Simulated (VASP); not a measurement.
Write the native input for VASP 6.6.1 that does the following.

| Quantity | Value |
| --- | --- |
| Task | single point |
| Functional | PBE |
| Potentials or basis | VASP PAW PBE potentials, release 64 (Bi_d, O) |
| Cutoff | 600 eV |
| k mesh | 6 × 6 × 6 |
| Occupations | tetrahedron |
| Spin | no spin polarisation |
| Dipole correction | no |
| Further INCAR settings | ALGO = Normal; EDIFF = 1e-06; NBANDS = 18 |

The structure of BiO lies in POSCAR:

```
BiO
1.0
    1.9998985427      1.1546419620      3.1223286876
   -1.9998985427      1.1546419620      3.1223286876
    0.0000000000     -2.3092839240      3.1223286876
Bi O
1 1
Direct
    0.0072720000      0.0072720000      0.0072720000
    0.2677280000      0.2677280000      0.2677280000
```

The input as run:

INCAR

```
ALGO = Normal
EDIFF = 1E-6
ENCUT = 600
GGA = PE
GGA_COMPAT = False
ISIF = 2
ISMEAR = -4
LASPH = True
LCHARG = True
LELF = True
LREAL = False
LVHAR = True
LWAVE = False
NBANDS = 18
NELM = 120
PREC = Accurate
SIGMA = 0.1
```

KPOINTS

```
k-points
0
Gamma
  6 6 6
```

Potentials or basis: VASP PAW PBE potentials, release 64 (Bi_d, O).

Run with:

```console
$ cat potpaw_PBE.64/Bi_d/POTCAR potpaw_PBE.64/O/POTCAR > POTCAR
$ mpirun -np 1 vasp_std > vasp.out
```

Results of the run:

```
Pressure               : 0.4 GPa
Largest force          : 0.020 eV/Å
Band gap on the k mesh : zero (an odd number of electrons rules out a gap without spin polarisation)
```

Caveat: spin-orbit coupling is left out, which moves the levels of the heavy elements; an odd number of electrons without spin polarisation forces a metal; a magnetic or distorted state may lie lower.

It took 17 s on 1 thread of Intel(R) Xeon(R) Platinum 8375C CPU @ 2.90GHz (Ice Lake), on a shared host, peak memory 0.19 GiB.
